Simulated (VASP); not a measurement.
Input of a VASP 6.6.1 run:

INCAR

```
  PREC = Accurate
  ENCUT = 500
  EDIFF = 1E-6
  ISMEAR = 0
  SIGMA = 0.2
  LREAL = F
  LASPH = T
  NELM = 120
  ALGO = Normal
  ISIF = 2
  LWAVE = F
  LCHARG = T
  GGA = PE
  LELF = T
  LVHAR = T
  NBANDS = 23
  GGA_COMPAT = F
```

KPOINTS

```
regular mesh
0
Gamma
  5 4 2
```

POSCAR

```
Al4B3Sb
1.0
    3.3008136519      0.0000000000      0.0000000000
    0.0000000000      3.1019058431      0.0000000000
    0.0000000000      0.0000000000     10.8331350966
Al B Sb
4 3 1
Direct
    0.5000000000      0.5000000000      0.0737788572
    0.0000000000      0.5000000000      0.6957696080
    0.0000000000      0.0000000000      0.4953906493
    0.5000000000      0.0000000000      0.8501139821
    0.0000000000      0.5000000000      0.9160108180
    0.0000000000      0.0000000000     -0.0035036222
    0.5000000000      0.0000000000      0.6467123571
    0.5000000000      0.5000000000      0.3257273805
```

Potentials or basis: VASP PAW PBE potentials, release 64 (Al, B, Sb).

Run with:

```sh
$ cat potpaw_PBE.64/Al/POTCAR potpaw_PBE.64/B/POTCAR potpaw_PBE.64/Sb/POTCAR > POTCAR
$ mpirun -np 1 vasp_std > vasp.out
```

Q: Estimate the pressure.

A: -0.1 GPa.

Q: Predict the band gap on the k mesh.

A: Zero (bands 13 and 14 overlap by 3.31 eV).

Stress tensor (GPa, compression positive):
```
-0.15  0.00  0.00
 0.00 -0.37  0.00
 0.00  0.00  0.27
```

Caveat: the k points lie up to 0.51 Å⁻¹ apart, too coarse for converged energies and pressures of a metal; spin-orbit coupling is left out, which moves the levels of the heavy elements.

Time and hardware: the PBE single point behind this (8 atoms in its input) took 35 s of wall time on one MPI rank of Intel Xeon 8481C. The host was shared with other jobs.
